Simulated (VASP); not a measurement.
# Zr5WSe2 (an interface model) in VASP: single point with r2SCAN+rVV10

Aim: the single point of Zr5WSe2 (an interface model) with r2SCAN+rVV10.

Program: VASP 6.6.1. These are calculated values, not measurements. Logs are shortened: lines on timing, memory, paths and dates and some standing lists are left out, and cuts for length are marked.

**1. The cell of the first run**

The cell holds layers of an interface, 8 atoms: a = 3.299 Å, b = 3.299 Å, c = 30.592 Å, α = 90.00°, β = 90.00°, γ = 120.00°.

**2. Single point, r2SCAN+rVV10**

The input, POSCAR:

```
Zr5WSe2
1.0
    3.2985856476      0.0000000000      0.0000000000
   -1.6492928238      2.8566589673      0.0000000000
    0.0000000000      0.0000000000     30.5921072101
Zr Se W
5 2 1
Direct
    0.3333333333      0.6666666667      0.2288171897
    0.6666666667      0.3333333333      0.3059935704
    0.3333333333      0.6666666667      0.3907996304
    0.6666666667      0.3333333333      0.4731670298
    0.3333333333      0.6666666667      0.5528440178
    0.3333333333      0.6666666667      0.6448339897
    0.3333333333      0.6666666667      0.7545086308
    0.6666666667      0.3333333333      0.7001066448
```

The input, INCAR.step1:

```
SYSTEM = Zr5WSe2
PREC = Accurate
ENCUT = 440
ISMEAR = 1
SIGMA = 0.1
LREAL = .FALSE.
LASPH = .TRUE.
NELM = 120
LDIPOL = .TRUE.
IDIPOL = 3
DIPOL = 0.5 0.5 0.506
NBANDS = 53
GGA = PE
ALGO = Normal
EDIFF = 1E-5
LWAVE = .TRUE.
LCHARG = .FALSE.
GGA_COMPAT = .FALSE.
NELMDL = -8
```

The input, INCAR.step2:

```
SYSTEM = Zr5WSe2
PREC = Accurate
ENCUT = 440
EDIFF = 1E-6
ISMEAR = 1
SIGMA = 0.1
LREAL = .FALSE.
LASPH = .TRUE.
NELM = 120
ALGO = Normal
ISIF = 2
LWAVE = .FALSE.
LCHARG = .FALSE.
LDIPOL = .TRUE.
IDIPOL = 3
DIPOL = 0.5 0.5 0.506
METAGGA = R2SCAN
LMIXTAU = .TRUE.
LUSE_VDW = .TRUE.
IVDW_NL = 2
BPARAM = 11.95
CPARAM = 0.0093
NBANDS = 53
ISTART = 1
GGA_COMPAT = .FALSE.
```

The input, KPOINTS:

```
Automatic mesh
0
G
  10 10 1
  0 0 0
```

Potentials or basis: VASP PAW PBE potentials, release 64 (Zr_sv, Se, W_sv).

Started as:

```console
$ cat potpaw_PBE.64/Zr_sv/POTCAR potpaw_PBE.64/Se/POTCAR potpaw_PBE.64/W_sv/POTCAR > POTCAR
$ cp INCAR.step1 INCAR
$ mpirun -np 1 vasp_std > vasp.out
$ cp INCAR.step2 INCAR
$ mpirun -np 1 vasp_std > vasp.out
```

OUTCAR:

```text
SYSTEM = Zr5WSe2
   PREC = Accurate
   ENCUT = 440
   EDIFF = 1E-6
   ISMEAR = 1
   LREAL = .FALSE.
   LASPH = .TRUE.
   NELM = 120
   ISIF = 2
   METAGGA = R2SCAN
   IVDW_NL = 2
   BPARAM = 11.95
   ISTART = 1

 ion  position               nearest neighbor table
   1  0.333  0.667  0.229-   2 3.03   2 3.03   2 3.03
   2  0.667  0.333  0.306-   1 3.03   1 3.03   1 3.03   3 3.22   3 3.22   3 3.22
   3  0.333  0.667  0.391-   4 3.16   4 3.16   4 3.16   2 3.22   2 3.22   2 3.22
   4  0.667  0.333  0.473-   5 3.09   5 3.09   5 3.09   3 3.16   3 3.16   3 3.16
   5  0.333  0.667  0.553-   6 2.81   4 3.09   4 3.09   4 3.09
   6  0.333  0.667  0.645-   8 2.55   8 2.55   8 2.55   5 2.81
   7  0.333  0.667  0.755-   8 2.53   8 2.53   8 2.53
   8  0.667  0.333  0.700-   7 2.53   7 2.53   7 2.53   6 2.55   6 2.55   6 2.55

  LATTYP: Found a hexagonal cell.
 ALAT       =     3.2985856476
 C/A-ratio  =     9.2743104101

  Lattice vectors:

 A1 = (   3.2985856476,   0.0000000000,   0.0000000000)
 A2 = (  -1.6492928238,   2.8566589673,   0.0000000000)
 A3 = (   0.0000000000,   0.0000000000,  30.5921072101)

Analysis of symmetry for initial positions (statically):
=====================================================================
 Subroutine PRICEL returns:
 Original cell was already a primitive cell.

 Routine SETGRP: Setting up the symmetry group for a
 hexagonal supercell.

 Subroutine GETGRP returns: Found  6 space group operations
 (whereof  6 operations were pure point group operations)
 out of a pool of 24 trial point group operations.

The static configuration has the point symmetry C_3v.

Analysis of symmetry for dynamics (positions and initial velocities):
=====================================================================
 Subroutine PRICEL returns:
 Original cell was already a primitive cell.

 Routine SETGRP: Setting up the symmetry group for a
 hexagonal supercell.

 Subroutine GETGRP returns: Found  6 space group operations
 (whereof  6 operations were pure point group operations)
 out of a pool of 24 trial point group operations.

The dynamic configuration has the point symmetry C_3v.

 Subroutine INISYM returns: Found  6 space group operations
 (whereof  6 operations are pure point group operations),
 and found     1 'primitive' translations

----------------------------------------------------------------------------------------

                                     Primitive cell

  volume of cell :     288.2674

  direct lattice vectors                    reciprocal lattice vectors
     3.298585648  0.000000000  0.000000000     0.303160235  0.175029643  0.000000000
    -1.649292824  2.856658967  0.000000000     0.000000000  0.350059287  0.000000000
     0.000000000  0.000000000 30.592107210     0.000000000  0.000000000  0.032688170

  length of vectors
     3.298585648  3.298585648 30.592107210     0.350059287  0.350059287  0.032688170

  position of ions in fractional coordinates (direct lattice)
     0.333333333  0.666666667  0.228817190
     0.666666667  0.333333333  0.305993570
     0.333333333  0.666666667  0.390799630
     0.666666667  0.333333333  0.473167030
     0.333333333  0.666666667  0.552844018
     0.333333333  0.666666667  0.644833990
     0.333333333  0.666666667  0.754508631
     0.666666667  0.333333333  0.700106645

  ion indices of the primitive-cell ions
   primitive index   ion index
                 1           1
                 2           2
                 3           3
                 4           4
                 5           5
                 6           6
                 7           7
                 8           8

----------------------------------------------------------------------------------------

 KPOINTS: Automatic mesh

Automatic generation of k-mesh.
 Grid dimensions read from file:
 generate k-points for:   10   10    1

 Generating k-lattice:

  Cartesian coordinates                     Fractional coordinates (reciprocal lattice)
     0.030316023  0.017502964  0.000000000     0.100000000 -0.000000000  0.000000000
     0.000000000  0.035005929  0.000000000     0.000000000  0.100000000  0.000000000
     0.000000000  0.000000000  0.032688170     0.000000000  0.000000000  1.000000000

  Length of vectors
     0.035005929  0.035005929  0.032688170

  Shift w.r.t. Gamma in fractional coordinates (k-lattice)
     0.000000000  0.000000000  0.000000000

 Subroutine IBZKPT returns following result:
 ===========================================

 Found     14 irreducible k-points:

 Following reciprocal coordinates:
            Coordinates               Weight
  0.000000  0.000000  0.000000      1.000000
  0.100000  0.000000  0.000000      6.000000
  0.200000  0.000000  0.000000      6.000000
  0.300000  0.000000  0.000000      6.000000
  0.400000  0.000000  0.000000      6.000000
  0.500000  0.000000  0.000000      3.000000
  0.100000  0.100000  0.000000      6.000000
  0.200000  0.100000  0.000000     12.000000
  0.300000  0.100000  0.000000     12.000000
  0.400000  0.100000  0.000000     12.000000
  0.200000  0.200000  0.000000      6.000000
  0.300000  0.200000  0.000000     12.000000
  0.400000  0.200000  0.000000      6.000000
  0.300000  0.300000  0.000000      6.000000
   k-points           NKPTS =     14   k-points in BZ     NKDIM =     14   number of bands    NBANDS=     53
   number of dos      NEDOS =    301   number of ions     NIONS =      8
   total plane-waves  NPLWV = 120960
   dimension x,y,z NGX =    24 NGY =   24 NGZ =  210
   dimension x,y,z NGXF=    48 NGYF=   48 NGZF=  420
   ions per type =               5   2   1
   NGX,Y,Z   is equivalent  to a cutoff of  12.10, 12.10, 11.41 a.u.
   NGXF,Y,Z  is equivalent  to a cutoff of  24.19, 24.19, 22.82 a.u.
 SYSTEM =  Zr5WSe2
   PREC   = accura    normal or accurate (medium, high low for compatibility)
   ISTART =      1    job   : 0-new  1-cont  2-samecut
   ICHARG =      0    charge: 1-file 2-atom 10-const
   ISPIN  =      1    spin polarized calculation?
   LNONCOLLINEAR =      F non collinear calculations
   LSORBIT =      F    spin-orbit coupling
   LASPH  =      T    aspherical Exc in radial PAW
   ENCUT  =  440.0 eV  32.34 Ry    5.69 a.u.   5.64  5.64 52.32*2*pi/ulx,y,z
   NELM   =    120;   NELMIN=  2; NELMDL=  0     # of ELM steps
   EDIFF  = 0.1E-05   stopping-criterion for ELM
   LREAL  =      F    real-space projection
   EDIFFG = 0.1E-04   stopping-criterion for IOM
   NSW    =      0    number of steps for IOM
   IBRION =     -1    ionic relax: 0-MD 1-quasi-New 2-CG
   NFREE  =      0    steps in history (QN), initial steepest desc. (CG)
   ISIF   =      2    stress and relaxation
   ISYM   =      2    0-nonsym 1-usesym 2-fastsym
   POTIM  = 0.5000    time-step for ionic-motion
   TEBEG  =    0.0;   TEEND  =   0.0 temperature during run
   PSTRESS=    0.0 pullay stress
   NELECT =      86.0000    total number of electrons
   NUPDOWN=      -1.0000    fix difference up-down
   EMIN   =  10.00;   EMAX   =-10.00  energy-range for DOS
   EFERMI =   0.00;   METHOD = LEGACY
   ISMEAR =     1;   SIGMA  =   0.10  broadening in eV -4-tet -1-fermi 0-gaus
   EFERMI_NEDOS =   21; number of points for ismear=-14 and -15
   IALGO  =     38    algorithm
   IMIX   =      4    mixing-type and parameters
     AMIX     =   0.40;   BMIX     =  1.00
     AMIX_MAG =   1.60;   BMIX_MAG =  1.00
  volume/ion in A,a.u.               =      36.03       243.17
  Fermi-wavevector in a.u.,A,eV,Ry     =   1.093895  2.067163 16.280829  1.196607
  Thomas-Fermi vector in A             =   2.230190
   LORBIT       =      0    0 simple, 1 ext, 2 COOP (PROOUT), +10 PAW based schemes
   METAGGA = R2SCAN    functional components
   LHFCALC =     F    Hartree Fock is set to
   AEXX    =    0.0000 exact exchange contribution
   IVDW_NL    =     2    kernel type
   BPARAM     =11.9500
   IVDW    =     0    specifies the selected vdW correction
   LEPSILON=     F    determine dielectric tensor
   LRPA    =     F    only Hartree local field effects (RPA)
 non-spin polarized calculation
 Methfessel and Paxton  Order N= 1 SIGMA  =   0.10
  energy-cutoff  :      440.00
  volume of cell :      288.27
 maximum number of plane-waves:      6081
 NGX is ok and might be reduce to    24
   NGX = 11   NGY = 11   NGZ =105

 dipolmoment           0.000000      0.000000      0.000288 electrons x Angstroem

 number of electron      85.9999997 magnetization

 dipolmoment           0.000000      0.000000     -0.003462 electrons x Angstroem

 Free energy of the ion-electron system (eV)
  ---------------------------------------------------
  ext. energy  EPLUGINS =         0.00000000
  ---------------------------------------------------
  free energy    TOTEN  =      -192.19245486 eV

  energy without entropy =     -192.19786377  energy(sigma->0) =     -192.19425783

 E-fermi :   3.5638     XC(G=0):  -7.7492

 val. band max:        3.5133808287   @ k =   0.3000   0.3000   0.0000
 cond. band min:       3.6017261053   @ k =   0.1000   0.1000   0.0000
 fundamental gap:      0.0883452766
 Fermi energy:         3.5638010697

 k-point     1 :       0.0000    0.0000    0.0000
  band No.  band energies     occupation
      1     -73.5197      2.00000
      2     -47.1843      2.00000
      3     -47.1357      2.00000
      4     -46.9729      2.00000
      5     -46.8233      2.00000
      6     -46.8009      2.00000
[... 45 lines left out ...]
     52       5.0182     -0.00000
     53       5.1975     -0.00000

 k-point     2 :       0.1000    0.0000    0.0000
  band No.  band energies     occupation
      1     -73.5186      2.00000
      2     -47.1764      2.00000
      3     -47.1280      2.00000
      4     -46.9648      2.00000
      5     -46.8176      2.00000
      6     -46.7964      2.00000
[... 45 lines left out ...]
     52       4.9776     -0.00000
     53       5.1105     -0.00000

 k-point     3 :       0.2000    0.0000    0.0000
  band No.  band energies     occupation
      1     -73.5157      2.00000
      2     -47.1555      2.00000
      3     -47.1077      2.00000
      4     -46.9432      2.00000
      5     -46.8027      2.00000
      6     -46.7850      2.00000
[... 45 lines left out ...]
     52       5.0796     -0.00000
     53       5.1508     -0.00000
[... 505 lines left out ...]
 k-point    13 :       0.4000    0.2000    0.0000
  band No.  band energies     occupation
      1     -73.5073      2.00000
      2     -47.0938      2.00000
      3     -47.0480      2.00000
      4     -46.8764      2.00000
      5     -46.7618      2.00000
      6     -46.7519      2.00000
[... 45 lines left out ...]
     52       5.5334     -0.00000
     53       5.7521      0.00000

 k-point    14 :       0.3000    0.3000    0.0000
  band No.  band energies     occupation
      1     -73.5070      2.00000
      2     -47.0913      2.00000
      3     -47.0456      2.00000
      4     -46.8736      2.00000
      5     -46.7604      2.00000
      6     -46.7504      2.00000
[... 45 lines left out ...]
     52       5.5533     -0.00000
     53       5.6582      0.00000

------------------------ aborting loop because EDIFF is reached ----------------------------------------

 vacuum level on the upper side and lower side of the slab       (xc-potential included)         0.096         0.107

  FORCE on cell =-STRESS in cart. coord.  units (eV):
  Direction    XX          YY          ZZ          XY          YZ          ZX
  --------------------------------------------------------------------------------------
  -------------------------------------------------------------------------------------
  Total       -2.9388737     -2.9388737      0.5418137     -0.0000000      0.0000000      0.0000000
  in kB      -16.3341281    -16.3341281      3.0113760     -0.0000000      0.0000000      0.0000000
  external PRESSURE =      -9.8856267 kB  Pullay stress =       0.0000000 kB

 VOLUME and BASIS-vectors are now :
 -----------------------------------------------------------------------------
  energy-cutoff  :      440.00
  volume of cell :      288.27
      direct lattice vectors                 reciprocal lattice vectors
     3.298585648  0.000000000  0.000000000     0.303160235  0.175029643  0.000000000
    -1.649292824  2.856658967  0.000000000     0.000000000  0.350059287  0.000000000
     0.000000000  0.000000000 30.592107210     0.000000000  0.000000000  0.032688170

 POSITION                                       TOTAL-FORCE (eV/Angst)
 -----------------------------------------------------------------------------------
     -0.00000      1.90444      7.00000        -0.000000     -0.000000     -0.049662
      1.64929      0.95222      9.36099        -0.000000      0.000000      0.018005
     -0.00000      1.90444     11.95538        -0.000000      0.000000     -0.038977
      1.64929      0.95222     14.47518         0.000000     -0.000000      0.035257
     -0.00000      1.90444     16.91266         0.000000      0.000000      0.042842
     -0.00000      1.90444     19.72683         0.000000     -0.000000     -0.066838
     -0.00000      1.90444     23.08201         0.000000      0.000000      0.059089
      1.64929      0.95222     21.41774         0.000000     -0.000000      0.000283
 -----------------------------------------------------------------------------------
    total drift:                               -0.000000     -0.000000      0.004780

  FREE ENERGIE OF THE ION-ELECTRON SYSTEM (eV)
  ---------------------------------------------------
  free  energy   TOTEN  =      -192.1924548551 eV

  energy  without entropy=     -192.1978637733  energy(sigma->0) =     -192.19425783

 vacuum level on the upper side and lower side of the slab         7.965         7.988
```

Wall time 46 min (1 thread of Oxide Virtual Turin-like, shared host); peak memory 0.86 GiB.

What came out:

* Free energy: -192.1925 eV
* Largest force: 0.067 eV/Å
* Band gap on the k mesh: zero (bands 43 and 44 overlap by 1.23 eV)

Forces in eV/Å, atoms in the order of the input:
```
Zr   0.000  0.000 -0.050
Zr   0.000  0.000  0.018
Zr   0.000  0.000 -0.039
Zr   0.000  0.000  0.035
Zr   0.000  0.000  0.043
Se   0.000  0.000 -0.067
Se   0.000  0.000  0.059
W    0.000  0.000  0.000
```

Levels at points of the mesh, in eV from the Fermi level:
```csv
k point,band 39,band 40,band 41,band 42,band 43,band 44,band 45,band 46,band 47,band 48
"(0.00, 0.00, 0.00)",-0.14,0.58,0.67,0.69,0.69,0.71,0.71,0.86,0.86,1.03
"(0.50, 0.00, 0.00)",-1.73,-1.22,-0.99,-0.87,0.27,0.51,0.62,1.10,1.32,1.41
```

Caveat: the PAW data sets were made with another functional, which shifts forces and pressure a little; spin-orbit coupling is left out, which moves the levels of the heavy elements.

The gap in the log of VASP goes by the Fermi energy; the results here count the filled bands.